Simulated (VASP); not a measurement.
Bi2Te3, 5 atoms in the cell. The cell holds a slab with vacuum, 5 atoms: a = 4.379 Å, b = 4.379 Å, c = 29.640 Å, α = 90.00°, β = 90.00°, γ = 120.00°. 

- Program: VASP 6.6.1
- Task: single point
- Functional: PBE
- Potentials or basis: VASP PAW PBE potentials, release 64 (Te, Bi_d)
- Cutoff: 400 eV
- k mesh: 12 × 12 × 1
- Occupations: gaussian, width 0.04 eV
- Spin: no spin polarisation
- Dipole correction: yes
- Further INCAR settings: ALGO = Normal; EDIFF = 1e-06; NBANDS = 32; NELMDL = -8

Potentials or basis: VASP PAW PBE potentials, release 64 (Te, Bi_d).

Run with:

```console
$ cat potpaw_PBE.64/Te/POTCAR potpaw_PBE.64/Bi_d/POTCAR > POTCAR
$ mpirun -np 1 vasp_std > vasp.out
```

Hardware: 1 thread of AMD EPYC 7R43 64-Core Processor (Zen 3) (shared host).

Question: How long does it take, and how much memory?

Answer: Run time: 11 min on 1 thread of AMD EPYC 7R43 64-Core Processor (Zen 3) (shared host), peak memory 0.46 GiB. Counts: scf iterations 26, k points 19.
